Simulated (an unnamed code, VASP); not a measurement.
## SiC in VASP and in the unnamed code

```
Si C
1.0
     0.00000    2.15443    2.15443
     2.15443    0.00000    2.15443
     2.15443    2.15443    0.00000
Si C
1 1
Cartesian
  0.0000 0.0000 0.0000
  2.1544 2.1544 2.1544
```

Alike in both runs: task relaxation of cell and atoms; functional LDA; k mesh 15 × 15 × 15; occupations fermi-dirac, width 0.05 eV; no spin polarisation.

```csv
,VASP,unnamed code
version,VASP 6.6.1,unnamed code
potentials or method,"VASP PAW LDA potentials, release 64 (Si, C)","PAW with the unnamed code's default frozen-core files, scalar-relativistic"
plane-wave cutoff (eV),600,420
valence electrons in the cell,8,8
```

|  | VASP | unnamed code | unnamed code less VASP |
| --- | --- | --- | --- |
| relaxed volume (Å³/atom) | 8.06 | 8.04 | -0.014 |
| relaxed cell length with the largest relative difference (Å) | 2.835 | 2.834 | -0.0016 |

LDA's correlation is that of Perdew and Zunger in VASP and of Perdew and Wang (1992) in the unnamed code.

Noted on VASP's run: the volume moved by over 15 %.

How long it took:

- unnamed code: 4.1 s of wall time on 1 thread of an Intel Xeon 6975P-C (Granite Rapids), started by `dft run input.yaml --threads 1 --pin off --max-ram 2048MiB --backend cpu --events-out ev --progress --plain --runs-dir out`.

Each time is that of a single run on a shared host, so it is rough. The unnamed code's time covers its whole relaxation, of 7 steps. The unnamed code was a development build. These times show the scale of the cost.
